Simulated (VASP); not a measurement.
TiS2: single point with PBE+U

Crystal: TiS2.

```
Ti S
1.0
     3.39700    0.00000    0.00000
    -3.39700    5.88378    0.00000
     0.00000    0.00000    5.69100
Ti S
2 4
Direct
  0.00000 0.00000 0.00000
  0.00000 0.50000 0.00000
  0.33333 0.33333 0.25000
  0.33333 0.83333 0.25000
  0.66667 0.16667 0.75000
  0.66667 0.66667 0.75000
```

```yaml
Program: VASP 6.6.1
Task: single point
Functional: PBE
Potentials_or_basis: VASP PAW PBE potentials, release 64 (Ti_sv, S)
Cutoff: 500 eV
k_mesh: 7 × 4 × 4
Occupations: fermi-dirac, width 0.02 eV
Spin: collinear spin
Starting_moments: "[0.0, 1.0, 0.0, 0.0, 0.0, 0.0] μB"
Hubbard_terms: Ti d U = 6.8 eV
```

| Item | Value |
| --- | --- |
| Pressure | 8.1 GPa |
| Largest force | 0.398 eV/Å |
| Band gap on the k mesh | 0.64 eV |
| Net moment | 0.00 μB per cell |
| Valence electrons inside the program's atomic spheres | Ti 10.00; S 3.77 |

Forces in eV/Å, atoms in the order of the input:
```
Ti   0.000  0.000  0.000
Ti   0.000  0.000  0.000
S    0.000  0.000  0.398
S    0.000  0.000  0.398
S    0.000  0.000 -0.398
S    0.000  0.000 -0.398
```

Stress tensor (GPa, compression positive):
```
 8.92 -0.02  0.00
-0.02  8.79  0.00
 0.00  0.00  6.63
```

Levels at points of the mesh, in eV from the valence-band top:
Spin up:
```tsv
k point	band 20	band 21	band 22	band 23	band 24	band 25	band 26	band 27	band 28	band 29
(0.00, 0.00, 0.00)	-2.70	-1.73	-0.11	0.00	0.00	0.82	1.31	1.32	1.81	2.45
(0.00, 0.50, 0.00)	-2.71	-1.20	-1.20	-0.83	-0.83	1.16	1.16	2.36	2.36	2.50
(0.00, 0.00, 0.50)	-2.54	-1.42	-1.41	-0.17	-0.17	0.64	1.31	1.31	2.32	2.37
(0.00, 0.50, 0.50)	-2.59	-1.45	-1.45	-1.15	-1.15	1.16	1.16	2.43	2.43	2.47
```
Spin down:
```tsv
k point	band 22	band 23	band 24	band 25	band 26	band 27
(0.00, 0.00, 0.00)	-0.11	0.00	0.00	0.82	1.31	1.32
(0.00, 0.50, 0.00)	-1.20	-0.83	-0.83	1.16	1.16	2.36
(0.00, 0.00, 0.50)	-1.41	-0.17	-0.17	0.64	1.31	1.31
(0.00, 0.50, 0.50)	-1.45	-1.15	-1.15	1.16	1.16	2.43
```

Eigenvalues of the final occupation matrices:
```
    site  spin  trace               eigenvalues
site 1 d     1   0.79  0.06 0.07 0.07 0.29 0.29
site 1 d     2   0.79  0.06 0.07 0.07 0.29 0.29
site 2 d     1   0.79  0.06 0.07 0.07 0.29 0.29
site 2 d     2   0.79  0.06 0.07 0.07 0.29 0.29
```

Wall time 21 min on 1 thread of Intel Xeon 8259CL, with other jobs on the host, peak memory 0.48 GiB.

A k mesh can miss the band edges.
